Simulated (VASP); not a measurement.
Si16H4Cl3: single point with PBEsol

Si16H4Cl3, a slab with vacuum:

```
CELL_PARAMETERS angstrom
7.67918 0.00000 0.00000
3.83959 6.65036 0.00000
0.00000 0.00000 19.57877
ATOMIC_POSITIONS crystal
H 0.16667 0.16667 0.05108
H 0.66667 0.16667 0.05108
H 0.16667 0.66667 0.05108
H 0.66667 0.66667 0.05108
Si 0.16667 0.16667 0.12769
Si 0.66667 0.16667 0.12769
Si 0.16667 0.66667 0.12769
Si 0.66667 0.66667 0.12769
Si 0.81517 0.33648 0.16617
Si 0.33421 0.33085 0.16006
Si 0.83675 0.82639 0.16922
Si 0.33339 0.82570 0.17070
Si 0.83434 0.31648 0.28747
Si 0.33673 0.33431 0.28762
Si 0.81931 0.82737 0.28770
Si 0.35537 0.82418 0.29035
Si 0.99381 0.98692 0.32957
Si 0.49292 0.02062 0.33019
Si 0.00044 0.48617 0.32757
Si 0.49880 0.51263 0.32553
Cl 0.50713 0.05917 0.42949
Cl 0.02176 0.47603 0.42822
Cl 0.53030 0.51665 0.42936
```

* Program: VASP 6.6.1
* Task: single point
* Functional: PBEsol
* Potentials or basis: VASP PAW PBE potentials, release 64 (H, Si, Cl)
* Cutoff: 400 eV
* k mesh: 2 × 2 × 1
* Occupations: fermi-dirac, width 0.05 eV
* Spin: no spin polarisation
* Dipole correction: no
* Further INCAR settings: ALGO = Normal; EDIFF = 1e-06; NBANDS = 62; NELMDL = -8

- Largest force: 2.622 eV/Å
- Band gap on the k mesh: zero (an odd number of electrons rules out a gap without spin polarisation)

Forces in eV/Å, atoms in the order of the input:
```
H   -0.039 -0.121 -0.134
H    0.071 -0.097 -0.142
H    0.034  0.182 -0.100
H   -0.038  0.008 -0.177
Si  -1.049 -0.359  0.465
Si  -0.492 -0.956 -0.197
Si  -0.124 -0.161  0.224
Si  -0.283  0.101  0.079
Si   1.746 -0.035  0.367
Si   0.000  0.234  1.475
Si  -0.208  0.476 -0.375
Si   0.613  0.764 -0.415
Si   0.073  0.063 -0.198
Si  -0.233  1.202 -1.340
Si   0.760 -0.287  0.415
Si  -1.237  2.306 -0.165
Si   0.610 -0.399 -0.453
Si  -0.116 -1.181 -1.571
Si  -0.120  0.297 -2.126
Si   0.074 -2.062  0.091
Cl   0.089 -0.120  1.773
Cl   0.012  0.056  1.898
Cl  -0.143  0.089  0.606
```

Levels at points of the mesh, in eV from the Fermi level:
```tsv
k point	band 40	band 41	band 42	band 43	band 44	band 45	band 46	band 47	band 48	band 49
(0.00, 0.00, 0.00)	-1.42	-1.01	-0.79	-0.36	-0.20	-0.04	0.82	0.87	1.00	1.48
(0.50, 0.00, 0.00)	-1.95	-1.86	-1.79	-1.22	-0.94	0.02	1.23	1.52	1.91	2.05
(0.50, 0.50, 0.00)	-1.95	-1.84	-1.69	-1.02	-0.87	0.02	1.31	1.40	2.13	2.17
(0.00, 0.50, 0.00)	-1.96	-1.84	-1.79	-0.94	-0.88	-0.01	1.33	1.44	2.13	2.20
```

Run time: 8.3 min on 1 thread of Intel(R) Xeon(R) Processor (Emerald Rapids), on a shared host, peak memory 0.74 GiB.

Caveat: the k points lie up to 0.47 Å⁻¹ apart, too coarse for converged energies and pressures of a metal; the atoms stand as in a frame of molecular dynamics; there is no dipole correction, which matters where the two faces differ; the PAW data sets were made with another functional, which shifts forces and pressure a little; an odd number of electrons without spin polarisation forces a metal; a magnetic or distorted state may lie lower.
